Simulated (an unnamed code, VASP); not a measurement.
This is a calculation of MgB2 for the unnamed code.

The input input.yaml:

```yaml
crystal:
  lattice:
    - [3.085, 0.0, 0.0]
    - [-1.5425, 2.6716883707, 0.0]
    - [0.0, 0.0, 3.523]
  atoms:
    - { symbol: Mg, position: [0.0, 0.0, 0.0] }
    - { symbol: B, position: [0.6666666667, 0.3333333333, 0.5] }
    - { symbol: B, position: [0.3333333333, 0.6666666667, 0.5] }
hamiltonian:
  xc: { exchange: pbe, correlation: pbe, exx: { coeff: 0.5 } }
  pseudopotentials: { kind: paw }
kpoints:
  mp_grid: { grid: [6, 6, 4] }
scf:
  occupations: { method: fermi_dirac, width: 0.05 }
output:
  forces: true
  stress: true
  eigenvalues: true
```

Potentials or basis: unnamed-code PAW.

Launch:

```console
$ dft run input.yaml --threads 2 --pin off --max-ram 5632MiB --backend cpu --events-out ev --progress --plain --runs-dir out
```

**Question.** Set up the same calculation for VASP 6.6.1. Potentials there: VASP PAW PBE potentials, release 64 (Mg, B).

**Answer.** As run (the cutoff follows the program's own potentials):

File POSCAR:

```
MgB2
1.0
    3.0850000000      0.0000000000      0.0000000000
   -1.5425000000      2.6716883707      0.0000000000
    0.0000000000      0.0000000000      3.5230000000
Mg B
1 2
Direct
    0.0000000000      0.0000000000      0.0000000000
    0.6666666667      0.3333333333      0.5000000000
    0.3333333333      0.6666666667      0.5000000000
```

Contents of INCAR.step1:

```
  PREC = Accurate
  ENCUT = 520
  EDIFF = 1E-5
  ISMEAR = -1
  SIGMA = 0.05
  LREAL = F
  LASPH = T
  NELM = 300
  ALGO = All
  ISIF = 2
  LWAVE = T
  NBANDS = 11
  GGA = PE
  GGA_COMPAT = F
  ISEARCH = 1
  KPAR = 4
```

Contents of INCAR.step2:

```
  PREC = Accurate
  ENCUT = 520
  EDIFF = 1E-6
  ISMEAR = -1
  SIGMA = 0.05
  LREAL = F
  LASPH = T
  NELM = 300
  ALGO = All
  ISIF = 2
  LWAVE = F
  LCHARG = T
  GGA = PE
  LHFCALC = T
  AEXX = 0.5
  PRECFOCK = Normal
  LVHAR = T
  NBANDS = 11
  ISTART = 1
  GGA_COMPAT = F
  ISEARCH = 1
  KPAR = 4
```

File KPOINTS:

```
regular mesh
0
Gamma
  6 6 4
```

Potentials or basis: VASP PAW PBE potentials, release 64 (Mg, B).

Run with:

```sh
$ cat potpaw_PBE.64/Mg/POTCAR potpaw_PBE.64/B/POTCAR > POTCAR
$ cp INCAR.step1 INCAR
$ mpirun -np 4 vasp_std > vasp.out
$ cp INCAR.step2 INCAR
$ mpirun -np 4 vasp_std > vasp.out
```

Both were run:

|  | VASP | unnamed code | unnamed code less VASP |
| --- | --- | --- | --- |
| gap on the k mesh at the Fermi level (eV) | none | none | - |
| pressure (GPa) | -4.6 | -4.2 | +0.37 |
| traceless stress, the component that is largest in VASP (GPa) | -5.30 | -5.40 | -0.094 |

VASP's potentials were made for PBE, not for PBE-based global hybrid. A gap of «none» marks a metal or a gap that the smearing closes. VASP's potentials hold 8 valence electrons a cell and the unnamed code's 16, so a difference there can come from the potentials and not from the codes.

The k mesh is coarse, so the values compare programs but aren't converged.

How long it took:

|  | unnamed code | VASP |
| --- | --- | --- |
| wall time | 9.3 s | not given |
| run on | 2 threads | 4 cores (one MPI rank each) |
| processor | Arm Neoverse V1 | Intel Xeon Platinum 8375C (Ice Lake) |
| launch command | `dft run input.yaml --threads 2 --pin off --max-ram 5632MiB --backend cpu --events-out ev --progress --plain --runs-dir out` | `mpirun -np 4 vasp_std > vasp.out` |

Each run was timed once on a host shared with other jobs, which can slow it. A time includes anything else that the run computed. The unnamed code was a development build.
